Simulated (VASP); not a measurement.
Set up this calculation in VASP 6.6.1, as the native input.

```yaml
Task: relaxation of cell and atoms
Functional: PBE
Potentials_or_basis: VASP PAW PBE potentials, release 64 (Mo_sv, W_sv)
Cutoff: 500 eV
k_mesh: 6 × 6 × 6
Occupations: gaussian, width 0.2 eV
Spin: no spin polarisation
Dipole_correction: no
Further_INCAR_settings: ALGO = Normal; EDIFF = 1e-07; IBRION = 2; EDIFFG = -0.025; NSW = 80; ISIF = 3
```

The structure of Mo3W lies in POSCAR:

```
Mo3W
1.0
    0.0661854808      3.1731627736      3.3109198760
    3.1795060863      3.1797525484      0.0595957060
   -3.1141882457      6.2345915501     -3.2653713598
Mo W
6 2
Direct
    0.1172597566      0.1372382800      0.6126829682
    0.6269670714      0.6171084547      0.1241564873
    0.3719058867      0.3874404532      0.8612873627
    0.8948404523      0.8456800825      0.3783949880
   -0.0043287561      0.0064559397      0.0139019572
    0.5072943749      0.4879617171      0.4955677814
    0.7339768555      0.7679353041      0.7505619127
    0.2520843587      0.2501797687      0.2634465425
```

These files were run (other wordings do the same):

INCAR

```
SYSTEM = Mo3W
PREC = Accurate
ENCUT = 500
EDIFF = 1E-7
ISMEAR = 0
SIGMA = 0.2
LREAL = .False.
LASPH = .True.
NELM = 120
ALGO = Normal
ISIF = 3
LWAVE = .False.
LCHARG = .False.
GGA = PE
IBRION = 2
NSW = 80
EDIFFG = -0.025
GGA_COMPAT = .False.
NELMIN = 4
KPAR = 4
```

KPOINTS

```
regular mesh
0
Gamma
  6 6 6
  0 0 0
```

Potentials or basis: VASP PAW PBE potentials, release 64 (Mo_sv, W_sv).

Command:

```console
$ cat potpaw_PBE.64/Mo_sv/POTCAR potpaw_PBE.64/W_sv/POTCAR > POTCAR
$ mpirun -np 4 vasp_std > vasp.out
```

It gave:

| Item | Value |
| --- | --- |
| Relaxed volume | 15.90 Å³/atom |
| Relaxed cell | a = 4.477 Å, b = 4.477 Å, c = 7.770 Å, α = 73.26°, β = 73.25°, γ = 59.99° |
| Space group after relaxing (to 0.1 Å) | Fm-3m (No. 225) |
| Energy gained by relaxing | 87.7 meV/atom |
| Ionic steps | 12 |
| Pressure after relaxing | 0.0 GPa |
| Largest force after relaxing | 0.019 eV/Å |
| Band gap on the k mesh | zero (bands 56 and 57 overlap by 0.36 eV) |

Caveat: spin-orbit coupling is left out, which moves the levels of the heavy elements.

Run time: 66 min on 4 MPI ranks on Oxide Virtual Turin-like Processor, with other jobs on the host, peak memory 0.74 GiB a rank.
